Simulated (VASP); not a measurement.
# YAl15N15 (a cell with a defect) in VASP: notebook, part 2 of 2

VASP 6.6.1. Earlier steps stand in the parts before.

## (4) Single point, PBE

File INCAR:

```
ALGO = Normal ; EDIFF = 1E-6
ENCUT = 520 ; GGA = PE
GGA_COMPAT = F ; ISIF = 2
ISMEAR = -1 ; LASPH = T
LCHARG = F ; LREAL = Auto
LWAVE = F ; NBANDS = 86
NELECT = 128.0 ; NELM = 120
PREC = Accurate ; SIGMA = 0.01
```

File KPOINTS:

```
k-points
0
Gamma
  1 1 1
```

File POSCAR:

```
YAl15N15
1.0
    6.2595139100      0.0000000600      0.0000000000
   -3.1297570100      5.4208980300      0.0000000000
    0.0000000000      0.0000000000     10.0348065900
Al Y N
15 1 15
Direct
    0.3315458495      0.1669867197      0.1773351568
    0.3298424525      0.1687576441      0.7651261568
    0.1567236693      0.3415913711      0.9929329390
    0.3354400614      0.6740254031      0.2411845189
    0.1487735156      0.7764969877      0.5122627879
    0.3363725150      0.6693479493      0.7556832244
    0.1551741731      0.8215068732      0.9964880648
    0.8241752341      0.1630683598      0.2411630935
    0.7222691472      0.3506415258      0.5121488844
    0.8289508768      0.1621757033      0.7556370850
    0.6770528597      0.3436240544      0.9965289226
    0.8309036767      0.6680570138      0.2455764322
    0.6628958792      0.8354837031      0.5024003158
    0.8255726203      0.6732159377      0.7493050247
    0.6641689663      0.8343637779      0.9996367055
    0.1966920555      0.3008258003      0.4832111069
    0.1637956351      0.3343796508      0.1977362476
    0.3305853758      0.1680072149      0.9652785944
    0.1647935459      0.3334720521      0.7141890515
    0.3443970299      0.6807847997      0.4350963779
    0.1605370173      0.8306369102      0.1893609989
    0.3323673825      0.6725241759      0.9445204464
    0.1680025517      0.8435751723      0.6917935027
    0.8167129278      0.1539726345      0.4350631934
    0.6678902411      0.3383426417      0.1894362371
    0.8257380369      0.1661910896      0.9444991206
    0.6549413172      0.3309650819      0.6916310681
    0.8341303137      0.6657262192      0.4450921859
    0.6663030908      0.8322235421      0.1915821678
    0.8302512740      0.6685418044      0.9365638406
    0.6619979305      0.8365337136      0.6913311121
```

The run is started by

```console
$ cat potpaw_PBE.64/Al/POTCAR potpaw_PBE.64/Y_sv/POTCAR potpaw_PBE.64/N/POTCAR > POTCAR
$ mpirun -np 1 vasp_gam > vasp.out
```

It took 2 min on 1 thread of Intel Xeon 8481C, shared host; peak memory 0.43 GiB.

The run converged. Its results:

```
Free energy   : -241.2053 eV
Largest force : 0.026 eV/Å
```

Forces in eV/Å, atoms in the order of the input:
```
Al  -0.004  0.000 -0.003
Al  -0.002  0.002  0.008
Al   0.007 -0.001  0.000
Al  -0.003  0.011  0.005
Al  -0.001  0.004  0.007
Al   0.002  0.003 -0.002
Al  -0.001  0.009 -0.002
Al  -0.010 -0.005  0.008
Al  -0.005 -0.004  0.005
Al  -0.002 -0.001  0.000
Al  -0.007 -0.003 -0.004
Al  -0.001 -0.003  0.006
Al   0.004 -0.002 -0.004
Al   0.009 -0.003 -0.011
Al   0.003 -0.001  0.007
Y    0.018 -0.011  0.012
N    0.004 -0.002 -0.002
N   -0.004  0.002 -0.008
N   -0.003  0.000 -0.003
N    0.005  0.023 -0.010
N    0.006 -0.010  0.003
N   -0.001 -0.003 -0.006
N   -0.005 -0.009  0.009
N   -0.016 -0.016 -0.011
N    0.013  0.001  0.002
N    0.003  0.003 -0.006
N    0.008  0.007  0.011
N   -0.017  0.010 -0.012
N    0.004 -0.003 -0.002
N   -0.005  0.001  0.007
N    0.000  0.001 -0.004
```

Levels at points of the mesh, in eV from the Fermi level:
```csv
k point,band 60,band 61,band 62,band 63,band 64,band 65,band 66,band 67,band 68,band 69
"(0.00, 0.00, 0.00)",-0.67,-0.65,-0.43,-0.36,-0.28,0.57,2.81,3.31,3.82,4.23
```

Caveat: the k points lie up to 1.16 Å⁻¹ apart, too coarse for converged energies, forces and pressures; the cell carries a net charge on a neutralising background, which shifts energy and pressure; the cell is charged against a uniform background, so pressure and absolute levels hang on convention.

## (5) Single point, PBE

File INCAR:

```
ALGO = Normal ; EDIFF = 1E-6
ENCUT = 520 ; GGA = PE
GGA_COMPAT = False ; ISIF = 2
ISMEAR = -1 ; LASPH = True
LCHARG = True ; LELF = True
LREAL = Auto ; LVHAR = True
LWAVE = False ; NBANDS = 86
NELECT = 128.0 ; NELM = 120
PREC = Accurate ; SIGMA = 0.01
```

KPOINTS is that of step 4.

File POSCAR:

```
YAl15N15
1.0
    6.2595139102      0.0000000601      0.0000000000
   -3.1297570100      5.4208980298      0.0000000000
    0.0000000000      0.0000000000     10.0348065900
Al Y N
15 1 15
Direct
    0.3315459169      0.1669868176      0.1773351471
    0.3298424724      0.1687575565      0.7651261513
    0.1567235928      0.3415914069      0.9929329036
    0.3354400278      0.6740254032      0.2411845558
    0.1487736599      0.7764970395      0.5122628234
    0.3363726261      0.6693480278      0.7556832504
    0.1551740812      0.8215068198      0.9964880741
    0.8241751588      0.1630683115      0.2411630607
    0.7222692119      0.3506414734      0.5121489374
    0.8289508695      0.1621756226      0.7556371236
    0.6770528949      0.3436241116      0.9965289193
    0.8309036926      0.6680570471      0.2455764047
    0.6628958304      0.8354836497      0.5024003122
    0.8255726304      0.6732158783      0.7493050174
    0.6641690533      0.8343638872      0.9996367402
    0.1966920364      0.3008257415      0.4832110944
    0.1637956142      0.3343797134      0.1977362970
    0.3305854467      0.1680072984      0.9652786239
    0.1647935852      0.3334720996      0.7141891117
    0.3443970564      0.6807847966      0.4350964060
    0.1605370497      0.8306370001      0.1893609393
    0.3323673106      0.6725242337      0.9445204319
    0.1680025834      0.8435751608      0.6917935120
    0.8167128350      0.1539725681      0.4350632412
    0.6678901381      0.3383425594      0.1894361860
    0.8257380333      0.1661910746      0.9444991093
    0.6549413672      0.3309650579      0.6916310591
    0.8341303604      0.6657262887      0.4450921813
    0.6663031000      0.8322235739      0.1915822213
    0.8302513647      0.6685418992      0.9365638056
    0.6619978776      0.8365336341      0.6913310879
```

The run is started by

```console
$ cat potpaw_PBE.64/Al/POTCAR potpaw_PBE.64/Y_sv/POTCAR potpaw_PBE.64/N/POTCAR > POTCAR
$ mpirun -np 1 vasp_gam > vasp.out
```

Run time: 2 min. Hardware: 1 thread of Intel Xeon 8481C, shared host; peak memory 0.43 GiB.

The run converged. Its results:

| Quantity | Value |
| --- | --- |
| Free energy | -241.2053 eV |
| Largest force | 0.026 eV/Å |

Forces in eV/Å, atoms in the order of the input:
```
Al  -0.004  0.000 -0.003
Al  -0.002  0.002  0.008
Al   0.007 -0.001  0.000
Al  -0.003  0.011  0.005
Al  -0.001  0.004  0.007
Al   0.002  0.003 -0.002
Al  -0.001  0.009 -0.002
Al  -0.010 -0.005  0.008
Al  -0.005 -0.004  0.005
Al  -0.002 -0.001  0.000
Al  -0.007 -0.003 -0.004
Al  -0.001 -0.003  0.006
Al   0.004 -0.002 -0.004
Al   0.009 -0.003 -0.011
Al   0.003 -0.001  0.007
Y    0.018 -0.011  0.012
N    0.004 -0.002 -0.002
N   -0.004  0.002 -0.008
N   -0.003  0.000 -0.003
N    0.005  0.023 -0.010
N    0.006 -0.010  0.003
N   -0.001 -0.003 -0.006
N   -0.005 -0.009  0.009
N   -0.016 -0.016 -0.011
N    0.013  0.001  0.002
N    0.003  0.003 -0.006
N    0.008  0.007  0.011
N   -0.017  0.010 -0.012
N    0.004 -0.003 -0.002
N   -0.005  0.001  0.007
N    0.000  0.001 -0.004
```

Levels at points of the mesh, in eV from the Fermi level:
| k point | band 61 | band 62 | band 63 | band 64 | band 65 | band 66 | band 67 | band 68 |
| --- | --- | --- | --- | --- | --- | --- | --- | --- |
| (0.00, 0.00, 0.00) | -0.65 | -0.43 | -0.36 | -0.28 | 0.57 | 2.81 | 3.31 | 3.82 |

Caveat: the k points lie up to 1.16 Å⁻¹ apart, too coarse for converged energies, forces and pressures; the cell carries a net charge on a neutralising background, which shifts energy and pressure; the cell is charged against a uniform background, so pressure and absolute levels hang on convention.
